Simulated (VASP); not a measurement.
Runs of VASP 6.6.1 on BeS. The structure is that of space group F-43m (No. 216), or close to it. The cells are those of the table. 

```tsv
level	cell	k mesh	smearing	grid for exact exchange (PRECFOCK)	screening parameter	gap on the mesh (eV)	pressure (GPa)
PBE	a = 3.443, b = 3.443, c = 3.502 Å, angles 59.4, 59.4, 58.9°, 2 atoms	6 × 6 × 6	gaussian 0.01 eV	-	-	2.97	0.6
PBE	a = 3.410, b = 3.410, c = 3.378 Å, angles 60.3, 60.3, 59.4°, 2 atoms	10 × 10 × 10	fermi-dirac 0.02 eV	-	-	2.96	4.3
PBE	a = 3.466, b = 3.443 Å, angles 60.2, 59.5, 60.2°, 2 atoms	6 × 6 × 6	gaussian 0.01 eV	-	-	3.11	-0.8
HSE06	a = 3.410, b = 3.410, c = 3.378 Å, angles 60.3, 60.3, 59.4°, 2 atoms	6 × 6 × 6	gaussian 0.01 eV	Normal	0.2079 1/Å	3.90	2.8
PBE	a = 3.629 Å, angles 60.0°, 2 atoms	6 × 6 × 6	gaussian 0.01 eV	-	-	3.42	-10.6
PBE	a = 3.443 Å, angles 60.0°, 2 atoms	6 × 6 × 6	gaussian 0.01 eV	-	-	3.14	0.5
HSE06	a = 3.466, b = 3.443 Å, angles 60.2, 59.5, 60.2°, 2 atoms	6 × 6 × 6	gaussian 0.01 eV	Normal	0.2079 1/Å	(a)	-2.3
HSE06	a = 3.629 Å, angles 60.0°, 2 atoms	6 × 6 × 6	gaussian 0.01 eV	Normal	0.2079 1/Å	4.37	(b)
```

Alike in all rows: task single point; potentials or basis VASP PAW PBE potentials, release 64 (Be, S); no spin polarisation; cutoff (eV) 520.

**Question.** Estimate the missing entries.

**Answer.** (a) 4.05; (b) -12.2.

Caveats: the PAW data sets were made with another functional, which shifts forces and pressure a little (some runs).

A k mesh can miss the band edges.

Wall time of the runs with 2 atoms in the input: PBE single point (5 runs), 7.4 to 27 s each; HSE06 single point (3 runs), 8.9 to 16 min each. They ran on one MPI rank of Intel Xeon Platinum 8259CL (Skylake/Cascade Lake). Launch command: `mpirun -np 1 vasp_std > vasp.out`. The times give a sense of scale, and aren't a controlled comparison. The hosts were shared, so the times are rough.
